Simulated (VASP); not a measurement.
# Sn3Se (Fm-3m) in VASP: single point with r2SCAN-based global hybrid with 15 % exact exchange

Aim: the single point of Sn3Se with r2SCAN-based global hybrid with 15 % exact exchange.

Program: VASP 6.6.1. These are calculated values, not measurements. Logs are shortened: lines on timing, memory, paths and dates and some standing lists are left out, and cuts for length are marked.

### 1 The cell of the first run

It takes space group Fm-3m (No. 225, cubic). The conventional cell has a = 7.466 Å, b = 7.466 Å, c = 7.466 Å, α = 90.00°, β = 90.00°, γ = 90.00°. Sn (site symmetry m-3m) has 8 Sn at 3.23 Å and 6 Se at 3.73 Å within 4.3 Å. Within 4.3 Å of Sn (site symmetry -43m) lie 10 Sn at 3.23 to 3.73 Å and 4 Se at 3.23 Å. Se (site symmetry m-3m) has 14 Sn at 3.23 to 3.73 Å within 4.3 Å.

### 2 Single point, r2SCAN-based global hybrid with 15 % exact exchange

POSCAR

```
Sn3Se
1.0
    0.0000000000      3.7331380000      3.7331380000
    3.7331380000      0.0000000000      3.7331380000
    3.7331380000      3.7331380000      0.0000000000
Sn Se
3 1
Direct
    0.5000000000      0.5000000000      0.5000000000
    0.7500000000      0.7500000000      0.7500000000
    0.2500000000      0.2500000000      0.2500000000
    0.0000000000      0.0000000000      0.0000000000
```

INCAR.step1

```
SYSTEM = Sn3Se
ALGO = Normal
EDIFF = 1E-5
ENCUT = 440
GGA = PE
GGA_COMPAT = .FALSE.
ISIF = 2
ISMEAR = -1
LASPH = .TRUE.
LCHARG = .FALSE.
LREAL = .FALSE.
LWAVE = .TRUE.
NBANDS = 32
NELM = 120
PREC = Accurate
SIGMA = 0.05
```

INCAR.step2

```
SYSTEM = Sn3Se
AEXX = 0.15
ALGO = Normal
EDIFF = 1E-6
ENCUT = 440
GGA_COMPAT = .FALSE.
ISIF = 2
ISMEAR = -1
ISTART = 1
LASPH = .TRUE.
LCHARG = .FALSE.
LHFCALC = .TRUE.
LMIXTAU = .TRUE.
LREAL = .FALSE.
LWAVE = .FALSE.
METAGGA = R2SCAN
NBANDS = 32
NELM = 120
PREC = Accurate
PRECFOCK = Normal
SIGMA = 0.05
```

KPOINTS

```
k-points
0
G
  4 4 4
  0 0 0
```

Potentials or basis: VASP PAW PBE potentials, release 64 (Sn_d, Se).

The run is started by

```
$ cat potpaw_PBE.64/Sn_d/POTCAR potpaw_PBE.64/Se/POTCAR > POTCAR
$ cp INCAR.step1 INCAR
$ mpirun -np 1 vasp_std > vasp.out
$ cp INCAR.step2 INCAR
$ mpirun -np 1 vasp_std > vasp.out
```

OUTCAR:

```text
SYSTEM = Sn3Se
   AEXX = 0.15
   EDIFF = 1E-6
   ENCUT = 440
   ISIF = 2
   ISMEAR = -1
   ISTART = 1
   LASPH = .TRUE.
   LHFCALC = .TRUE.
   LREAL = .FALSE.
   METAGGA = R2SCAN
   NELM = 120
   PREC = Accurate
   PRECFOCK = Normal

 ion  position               nearest neighbor table
   1  0.500  0.500  0.500-   3 3.23   3 3.23   3 3.23   2 3.23   2 3.23   2 3.23   3 3.23   2 3.23

   2  0.750  0.750  0.750-   1 3.23   1 3.23   1 3.23   4 3.23   4 3.23   4 3.23   4 3.23   1 3.23
                             3 3.73   3 3.73   3 3.73   3 3.73   3 3.73   3 3.73
   3  0.250  0.250  0.250-   4 3.23   4 3.23   4 3.23   1 3.23   1 3.23   1 3.23   4 3.23   1 3.23
                             2 3.73   2 3.73   2 3.73   2 3.73   2 3.73   2 3.73
   4  0.000  0.000  0.000-   2 3.23   2 3.23   2 3.23   3 3.23   3 3.23   3 3.23   3 3.23   2 3.23

  LATTYP: Found a face centered cubic cell.
 ALAT       =     7.4662760000

  Lattice vectors:

 A1 = (   0.0000000000,   3.7331380000,   3.7331380000)
 A2 = (   3.7331380000,   0.0000000000,   3.7331380000)
 A3 = (   3.7331380000,   3.7331380000,   0.0000000000)

Analysis of symmetry for initial positions (statically):
=====================================================================
 Subroutine PRICEL returns:
 Original cell was already a primitive cell.

 Routine SETGRP: Setting up the symmetry group for a
 face centered cubic supercell.

 Subroutine GETGRP returns: Found 48 space group operations
 (whereof 48 operations were pure point group operations)
 out of a pool of 48 trial point group operations.

The static configuration has the point symmetry O_h .

Analysis of symmetry for dynamics (positions and initial velocities):
=====================================================================
 Subroutine PRICEL returns:
 Original cell was already a primitive cell.

 Routine SETGRP: Setting up the symmetry group for a
 face centered cubic supercell.

 Subroutine GETGRP returns: Found 48 space group operations
 (whereof 48 operations were pure point group operations)
 out of a pool of 48 trial point group operations.

The dynamic configuration has the point symmetry O_h .

 Subroutine INISYM returns: Found 48 space group operations
 (whereof 48 operations are pure point group operations),
 and found     1 'primitive' translations

[... 84 lines left out ...]
   NSW    =      0    number of steps for IOM
   IBRION =     -1    ionic relax: 0-MD 1-quasi-New 2-CG
   NFREE  =      0    steps in history (QN), initial steepest desc. (CG)
   ISIF   =      2    stress and relaxation
   ISYM   =      3    0-nonsym 1-usesym 2-fastsym
   POTIM  = 0.5000    time-step for ionic-motion
   TEBEG  =    0.0;   TEEND  =   0.0 temperature during run
   PSTRESS=    0.0 pullay stress
   NELECT =      48.0000    total number of electrons
   NUPDOWN=      -1.0000    fix difference up-down
   EMIN   =  10.00;   EMAX   =-10.00  energy-range for DOS
   EFERMI =   0.00;   METHOD = LEGACY
   ISMEAR =    -1;   SIGMA  =   0.05  broadening in eV -4-tet -1-fermi 0-gaus
   EFERMI_NEDOS =   21; number of points for ismear=-14 and -15
   IALGO  =     38    algorithm
   IMIX   =      1    mixing-type and parameters
     AMIX     =   0.40;   BMIX     =  1.00
     AMIX_MAG =   1.60;   BMIX_MAG =  1.00
  volume/ion in A,a.u.               =      26.01       175.55
  Fermi-wavevector in a.u.,A,eV,Ry     =   1.264944  2.390397 21.770445  1.600083
  Thomas-Fermi vector in A             =   2.398223
   LORBIT       =      0    0 simple, 1 ext, 2 COOP (PROOUT), +10 PAW based schemes
   METAGGA = R2SCAN    functional components
   LHFCALC =     T    Hartree Fock is set to
   PRECFOCK=normal    Normal, Fast or Accurate (Low or Medium for compatibility)
   ENCUT4O =  -1.0   cutoff for four orbital integrals eV
   NKREDX  =     1    reduce k-point grid by
   NKREDY  =     1    reduce k-point grid by
   NKREDZ  =     1    reduce k-point grid by
   AEXX    =    0.1500 exact exchange contribution
   HFSCREEN=    0.0000 screening length (either q_TF or 0.3 A-1)
   HFSCREENC=   0.0000 screening length for correlation (either q_TF or 0.3 A-1)
   ENCUTFOCK=  -1.0 apply spherical cutoff to Coloumb kernel
   IVDW    =     0    specifies the selected vdW correction
   LEPSILON=     F    determine dielectric tensor
   LRPA    =     F    only Hartree local field effects (RPA)
 non-spin polarized calculation
  energy-cutoff  :      440.00
  volume of cell :      104.05
 maximum number of plane-waves:      2200
  NGX = 28; NGY = 28; NGZ = 28

 number of electron      48.0000027 magnetization

 Free energy of the ion-electron system (eV)
  ---------------------------------------------------
  ext. energy  EPLUGINS =         0.00000000
  ---------------------------------------------------
  free energy    TOTEN  =       -79.66597296 eV

  energy without entropy =      -79.65035434  energy(sigma->0) =      -79.65816365

 E-fermi :   7.2713     XC(G=0):  -9.5816

 val. band max:        7.2242964138   @ k =  -0.2500   0.2500   0.0000
 cond. band min:       7.5921779331   @ k =   0.2500   0.0000   0.0000
 fundamental gap:      0.3678815194
 Fermi energy:         7.2712539192

 k-point     1 :       0.0000    0.0000    0.0000
  band No.  band energies     occupation
      1     -16.8017      2.00000
      2     -16.8017      2.00000
      3     -16.7717      2.00000
      4     -16.7717      2.00000
      5     -16.7717      2.00000
      6     -16.7573      2.00000
[... 269 lines left out ...]
     31      12.5402      0.00000
     32      15.9961      0.00000

------------------------ aborting loop because EDIFF is reached ----------------------------------------

  FORCE on cell =-STRESS in cart. coord.  units (eV):
  Direction    XX          YY          ZZ          XY          YZ          ZX
  --------------------------------------------------------------------------------------
  -------------------------------------------------------------------------------------
  Total       -1.6323162     -1.6323162     -1.6323162     -0.0000000      0.0000000     -0.0000000
  in kB      -25.1340649    -25.1340649    -25.1340649     -0.0000000      0.0000000     -0.0000000
  external PRESSURE =     -25.1340649 kB  Pullay stress =       0.0000000 kB

 VOLUME and BASIS-vectors are now :
 -----------------------------------------------------------------------------
  energy-cutoff  :      440.00
  volume of cell :      104.05
      direct lattice vectors                 reciprocal lattice vectors
     0.000000000  3.733138000  3.733138000    -0.133935579  0.133935579  0.133935579
     3.733138000  0.000000000  3.733138000     0.133935579 -0.133935579  0.133935579
     3.733138000  3.733138000  0.000000000     0.133935579  0.133935579 -0.133935579

 POSITION                                       TOTAL-FORCE (eV/Angst)
 -----------------------------------------------------------------------------------
      3.73314      3.73314      3.73314         0.000000      0.000000      0.000000
      5.59971      5.59971      5.59971        -0.000000     -0.000000     -0.000000
      1.86657      1.86657      1.86657         0.000000      0.000000      0.000000
      0.00000      0.00000      0.00000         0.000000      0.000000      0.000000
 -----------------------------------------------------------------------------------
    total drift:                               -0.000001     -0.000003     -0.000002

  FREE ENERGIE OF THE ION-ELECTRON SYSTEM (eV)
  ---------------------------------------------------
  free  energy   TOTEN  =       -79.6659729640 eV

  energy  without entropy=      -79.6503543356  energy(sigma->0) =      -79.65816365
```

OUTCAR.step1:

```text
SYSTEM = Sn3Se
   EDIFF = 1E-5
   ENCUT = 440
   GGA = PE
   ISIF = 2
[... 492 lines left out ...]
      3.73314      3.73314      3.73314        -0.000000      0.000000     -0.000000
      5.59971      5.59971      5.59971         0.000000     -0.000000      0.000000
      1.86657      1.86657      1.86657        -0.000000      0.000000     -0.000000
      0.00000      0.00000      0.00000        -0.000000      0.000000     -0.000000
 -----------------------------------------------------------------------------------
    total drift:                                0.000000      0.000000      0.000000

  FREE ENERGIE OF THE ION-ELECTRON SYSTEM (eV)
  ---------------------------------------------------
  free  energy   TOTEN  =       -14.7436832902 eV

  energy  without entropy=      -14.7049470008  energy(sigma->0) =      -14.72431515
```

Wall time 1.8 h (1 thread of Oxide Virtual Turin-like, shared host); peak memory 0.23 GiB.

Results:

```yaml
Free_energy: -79.6660 eV
Pressure: -2.5 GPa
Band_gap_on_the_k_mesh: zero (bands 24 and 25 overlap by 2.52 eV)
```

Levels at points of the mesh, in eV from the Fermi level:
| k point | band 22 | band 23 | band 24 | band 25 | band 26 | band 27 |
| --- | --- | --- | --- | --- | --- | --- |
| (0.00, 0.00, 0.00) | -3.23 | -1.68 | -1.68 | -1.68 | -1.10 | -1.10 |
| (0.50, 0.00, 0.00) | -2.83 | -2.83 | -1.34 | 0.52 | 2.38 | 2.38 |
| (0.50, 0.50, 0.00) | -0.77 | 0.36 | 0.36 | 1.37 | 3.06 | 3.06 |

Caveat: the k points lie up to 0.36 Å⁻¹ apart, too coarse for converged energies and pressures of a metal; the PAW data sets were made with another functional, which shifts forces and pressure a little; spin-orbit coupling is left out, which moves the levels of the heavy elements.

The gap in the log of VASP goes by the Fermi energy; the results here count the filled bands.